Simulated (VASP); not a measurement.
# NbPtS3 (P6_3/mmc) in VASP: notebook, part 3 of 3

VASP 6.6.1. The steps go on from the part before.

### 6 Single point, PBE

INCAR reads:

```
SYSTEM = NbPtS3
PREC = Accurate
ENCUT = 520
EDIFF = 1E-7
ISMEAR = 0
SIGMA = 0.1
LREAL = .FALSE.
LASPH = .TRUE.
NELM = 80
ALGO = Fast
ISIF = 2
LWAVE = .FALSE.
LCHARG = .FALSE.
GGA = PE
NBANDS = 52
```

KPOINTS reads:

```
Automatic mesh
0
G
  6 6 8
  0 0 0
```

POSCAR reads:

```
NbPtS3
1.0
    6.3910200513      0.0000000000      0.0000000000
   -3.1955100257      5.5347857205      0.0000000000
    0.0000000000      0.0000000000      4.9732650387
Nb Pt S
2 2 6
Direct
    0.3333333333      0.6666666667      0.7500000000
    0.6666666667      0.3333333333      0.2500000000
    0.0000000000      0.0000000000      0.5000000000
    0.0000000000      0.0000000000      0.0000000000
    0.1914811300      0.3829622599      0.2500000000
    0.8085188700      0.1914811300      0.7500000000
    0.8085188700      0.6170377401      0.7500000000
    0.1914811300      0.8085188700      0.2500000000
    0.6170377401      0.8085188700      0.2500000000
    0.3829622599      0.1914811300      0.7500000000
```

Potentials or basis: VASP PAW PBE potentials, release 64 (Nb_sv, Pt, S).

Command:

```bash
$ cat potpaw_PBE.64/Nb_sv/POTCAR potpaw_PBE.64/Pt/POTCAR potpaw_PBE.64/S/POTCAR > POTCAR
$ mpirun -np 1 vasp_std > vasp.out
```

OUTCAR:

```text
SYSTEM = NbPtS3
   PREC = Accurate
   ENCUT = 520
   EDIFF = 1E-7
   ISMEAR = 0
   LREAL = .FALSE.
   LASPH = .TRUE.
   NELM = 80
   ISIF = 2
   GGA = PE

 ion  position               nearest neighbor table
   1  0.333  0.667  0.750-
   2  0.667  0.333  0.250-
   3  0.000  0.000  0.500-   9 2.46  10 2.46   5 2.46   7 2.46   6 2.46   8 2.46   4 2.49   4 2.49

   4  0.000  0.000  0.000-   9 2.46  10 2.46   5 2.46   7 2.46   6 2.46   8 2.46   3 2.49   3 2.49

   5  0.191  0.383  0.250-   3 2.46   4 2.46   9 2.72   8 2.72
   6  0.809  0.191  0.750-   3 2.46   4 2.46  10 2.72   7 2.72
   7  0.809  0.617  0.750-   3 2.46   4 2.46  10 2.72   6 2.72
   8  0.191  0.809  0.250-   3 2.46   4 2.46   9 2.72   5 2.72
   9  0.617  0.809  0.250-   3 2.46   4 2.46   5 2.72   8 2.72
  10  0.383  0.191  0.750-   3 2.46   4 2.46   7 2.72   6 2.72

  LATTYP: Found a hexagonal cell.
 ALAT       =     6.3910200513
 C/A-ratio  =     0.7781645181

  Lattice vectors:

 A1 = (   6.3910200513,   0.0000000000,   0.0000000000)
 A2 = (  -3.1955100257,   5.5347857205,   0.0000000000)
 A3 = (   0.0000000000,   0.0000000000,   4.9732650387)

Analysis of symmetry for initial positions (statically):
=====================================================================
 Subroutine PRICEL returns:
 Original cell was already a primitive cell.

 Routine SETGRP: Setting up the symmetry group for a
 hexagonal supercell.

 Subroutine GETGRP returns: Found 24 space group operations
 (whereof 12 operations were pure point group operations)
 out of a pool of 24 trial point group operations.

The static configuration has the point symmetry D_3d.
 The point group associated with its full space group is D_6h.

[... 151 lines left out ...]
  Fermi-wavevector in a.u.,A,eV,Ry     =   1.269332  2.398690 21.921760  1.611204
  Thomas-Fermi vector in A             =   2.402379
   LORBIT       =      0    0 simple, 1 ext, 2 COOP (PROOUT), +10 PAW based schemes
   GGA     = PE    functional components
   LHFCALC =     F    Hartree Fock is set to
   AEXX    =    0.0000 exact exchange contribution
   IVDW    =     0    specifies the selected vdW correction
   LEPSILON=     F    determine dielectric tensor
   LRPA    =     F    only Hartree local field effects (RPA)
 non-spin polarized calculation
 RMM-DIIS sequential band-by-band and
 Gauss-broadening in eV      SIGMA  =   0.10
  energy-cutoff  :      520.00
  volume of cell :      175.92
 maximum number of plane-waves:      4782
 NGX is ok and might be reduce to    48

 number of electron      81.9999999 magnetization

 Free energy of the ion-electron system (eV)
  ---------------------------------------------------
  ext. energy  EPLUGINS =         0.00000000
  ---------------------------------------------------
  free energy    TOTEN  =       -53.17864696 eV

  energy without entropy =      -53.11490165  energy(sigma->0) =      -53.14677430

 E-fermi :   8.7810     XC(G=0): -11.2991

 val. band max:        8.7765264293   @ k =   0.5000   0.0000   0.3750
 cond. band min:       8.7826699477   @ k =   0.3333   0.0000   0.3750
 fundamental gap:      0.0061435184
 Fermi energy:         8.7810384511

 k-point     1 :       0.0000    0.0000    0.0000
  band No.  band energies     occupation
      1     -47.5512      2.00000
      2     -47.5506      2.00000
      3     -23.5483      2.00000
      4     -23.5483      2.00000
      5     -23.5414      2.00000
      6     -23.5414      2.00000
[... 1309 lines left out ...]
     51      10.2205      0.00000
     52      11.3069      0.00000

 [... further k-points ...]

------------------------ aborting loop because EDIFF is reached ----------------------------------------

  FORCE on cell =-STRESS in cart. coord.  units (eV):
  Direction    XX          YY          ZZ          XY          YZ          ZX
  --------------------------------------------------------------------------------------
  -------------------------------------------------------------------------------------
  Total       -0.2467534     -0.2467534     -0.2809681      0.0000000      0.0000000      0.0000000
  in kB       -2.2473007     -2.2473007     -2.5589098      0.0000000      0.0000000      0.0000000
  external PRESSURE =      -2.3511704 kB  Pullay stress =       0.0000000 kB

 VOLUME and BASIS-vectors are now :
 -----------------------------------------------------------------------------
  energy-cutoff  :      520.00
  volume of cell :      175.92
      direct lattice vectors                 reciprocal lattice vectors
     6.391020051  0.000000000  0.000000000     0.156469545  0.090337734  0.000000000
    -3.195510026  5.534785721  0.000000000     0.000000000  0.180675468  0.000000000
     0.000000000  0.000000000  4.973265039     0.000000000  0.000000000  0.201075147

 POSITION                                       TOTAL-FORCE (eV/Angst)
 -----------------------------------------------------------------------------------
     -0.00000      3.68986      3.72995        -0.000000     -0.000000      0.000000
      3.19551      1.84493      1.24332        -0.000000     -0.000000      0.000000
      0.00000      0.00000      2.48663        -0.000000     -0.000000      0.000000
      0.00000      0.00000      0.00000        -0.000000     -0.000000      0.000000
      0.00000      2.11961      1.24332         0.000000     -0.026293     -0.000000
      4.55538      1.05981      3.72995         0.022770     -0.013146      0.000000
      3.19551      3.41517      3.72995        -0.000000      0.026293      0.000000
     -1.35987      4.47498      1.24332        -0.022770      0.013146      0.000000
      1.35987      4.47498      1.24332         0.022770      0.013146      0.000000
      1.83564      1.05981      3.72995        -0.022770     -0.013146     -0.000000
 -----------------------------------------------------------------------------------
    total drift:                               -0.000000      0.000000     -0.000000

  FREE ENERGIE OF THE ION-ELECTRON SYSTEM (eV)
  ---------------------------------------------------
  free  energy   TOTEN  =       -53.1786469550 eV

  energy  without entropy=      -53.1149016500  energy(sigma->0) =      -53.14677430
```

OSZICAR:

```text
N       E                     dE             d eps       ncg     rms          rms(c)
DAV:   1     0.676412098708E+03    0.67641E+03   -0.40655E+04  3672   0.149E+03
DAV:   2     0.825217382381E+01   -0.66816E+03   -0.64331E+03  4552   0.438E+02
DAV:   3    -0.566939027213E+02   -0.64946E+02   -0.63176E+02  5920   0.116E+02
[... 13 lines left out ...]
RMM:  57    -0.531786464808E+02   -0.17301E-06   -0.18932E-06  2784   0.219E-03    0.227E-03
RMM:  58    -0.531786466384E+02   -0.15756E-06   -0.17495E-06  2819   0.219E-03    0.222E-03
RMM:  59    -0.531786467600E+02   -0.12158E-06   -0.13453E-06  2796   0.212E-03    0.224E-03
RMM:  60    -0.531786468650E+02   -0.10503E-06   -0.12118E-06  2708   0.207E-03    0.227E-03
RMM:  61    -0.531786469550E+02   -0.90022E-07   -0.94469E-07  2703   0.206E-03
   1 F= -.53178647E+02 E0= -.53146774E+02  d E =-.637453E-01
```

stdout:

```text
[... 81 lines left out ...]
```

It took 52 min on 1 thread of Oxide Virtual Turin-like, shared host; peak memory 0.43 GiB.

Results:

| Item | Value |
| --- | --- |
| Free energy | -53.1786 eV |
| Pressure | -0.2 GPa |
| Largest force | 0.026 eV/Å |
| Band gap on the k mesh | zero (bands 41 and 42 overlap by 0.70 eV) |

Forces on the atoms (eV/Å):
```
Nb   0.000  0.000  0.000
Nb   0.000  0.000  0.000
Pt   0.000  0.000  0.000
Pt   0.000  0.000  0.000
S    0.000 -0.026  0.000
S    0.023 -0.013  0.000
S    0.000  0.026  0.000
S   -0.023  0.013  0.000
S    0.023  0.013  0.000
S   -0.023 -0.013  0.000
```

Caveat: spin-orbit coupling is left out, which moves the levels of the heavy elements.

### 7 The runs side by side

```tsv
cell	k mesh	gap on the mesh (eV)	pressure (GPa)	largest force (eV/Å)
a = 6.386, b = 6.386, c = 4.983 Å, angles 90.0, 90.0, 120.0°, 10 atoms, atomic positions A	3 × 3 × 4	none	-0.1	0.02
a = 6.391, b = 6.391, c = 4.973 Å, angles 90.0, 90.0, 120.0°, 10 atoms, atomic positions B	6 × 6 × 8	none	-0.2	0.03
a = 6.373, b = 6.373, c = 5.444 Å, angles 90.0, 90.0, 120.0°, 10 atoms, atomic positions C	3 × 3 × 4	none	38.7	10.32
```

Alike in all rows: task single point; level PBE; potentials or basis VASP PAW PBE potentials, release 64 (Nb_sv, Pt, S); no spin polarisation; cutoff (eV) 520; smearing gaussian 0.1 eV.

Caveats: some runs use coarse meshes; spin-orbit coupling is left out, which moves the levels of the heavy elements; forces of over 1 eV/Å act on the atoms, so gaps and moduli don't describe the material at rest (at least some runs).

Total energies depend on the potentials used, so only differences within one code and one set of settings carry meaning.

The gap in the log of VASP goes by the Fermi energy; the results here count the filled bands.